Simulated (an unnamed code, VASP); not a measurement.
One calculation of ZrO2, two programs

```
Zr O
1.0
     0.00000    2.59548    2.72344
     2.59548    0.00000    2.72344
     2.59548    2.59548    0.00000
Zr O
1 2
Direct
  0.00000 0.00000 0.00000
  0.25000 0.25000 0.25000
  0.75000 0.75000 0.75000
```

Alike in both runs: task single point; functional PBE; k mesh 8 × 8 × 8; occupations gaussian, width 0.05 eV; no spin polarisation.

```csv
,VASP,unnamed code
version,VASP 6.6.1,unnamed code
potentials or method,"VASP PAW PBE potentials, release 64 (Zr_sv, O), cutoff 600 eV","scalar-relativistic, plane waves, PAW"
valence electrons in the cell,24,24
```

|  | VASP | unnamed code | unnamed code less VASP |
| --- | --- | --- | --- |
| gap on the k mesh at the Fermi level (eV) | 2.64 | 2.65 | +0.005 |
| least direct gap on the mesh (eV) | 3.11 | 3.11 | +0.005 |
| pressure (GPa) | -17.8 | -17.7 | +0.01 |
| traceless stress, the component that is largest in VASP (GPa) | -12.27 | -12.28 | -0.007 |

With one functional, cell and mesh, what is left measures potentials, basis and numerics.

Run times:

- unnamed code: 2 s of wall time on 1 thread of an Arm Neoverse V2, started by `dft run input.yaml --threads 1 --pin off --max-ram 2048MiB --backend cpu --events-out ev --progress --plain --runs-dir out`.

Each time is that of a single run on a shared host, so it is rough. A run may also have computed things that aren't shown. The unnamed code was a development build. These times show the scale of the cost.
